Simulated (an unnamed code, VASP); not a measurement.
Mg3B2: VASP beside the unnamed code

```
CELL_PARAMETERS angstrom
-2.14724 2.14724 3.89095
2.14724 -2.14724 3.89095
2.14724 2.14724 -3.89095
ATOMIC_POSITIONS crystal
Mg 0.50000 0.00000 0.50000
Mg 0.00000 0.50000 0.50000
Mg 0.00000 0.00000 0.00000
B 0.72943 0.72943 0.00000
B 0.27057 0.27057 0.00000
```

Alike in both runs: task relaxation of cell and atoms; functional PBE; k mesh 6 × 6 × 6; occupations gaussian, width 0.1 eV; no spin polarisation.

|  | VASP | unnamed code |
| --- | --- | --- |
| version | VASP 6.6.1 | unnamed code |
| potentials or method | VASP PAW PBE potentials, release 64 (Mg, B), cutoff 600 eV | scalar-relativistic, plane waves, PAW |
| valence electrons in the cell | 12 | 36 |

```tsv
	VASP	unnamed code	unnamed code less VASP
gap on the k mesh at the Fermi level, each at its own relaxed structure (eV)	none	none	-
relaxed volume (Å³/atom)	18.06	18.04	-0.023
relaxed cell length with the largest relative difference (Å)	4.905	4.903	-0.0023
```

A gap of «none» marks a metal or a gap that the smearing closes. VASP's potentials hold 12 valence electrons a cell and the unnamed code's 36, so a difference there can come from the potentials and not from the codes.

Noted on VASP's run: the volume moved by over 15 %.

Run times:

- unnamed code: 32 s of wall time on 1 thread of an AMD EPYC 7B13 (Zen 3), started by `dft run input.yaml --threads 1 --pin off --max-ram 2560MiB --backend cpu --events-out ev --progress --plain --runs-dir out`.

Each run was timed once on a host shared with other jobs, which can slow it. The unnamed code's time covers its whole relaxation, of 14 steps. The unnamed code was a development build. These times show the scale of the cost.
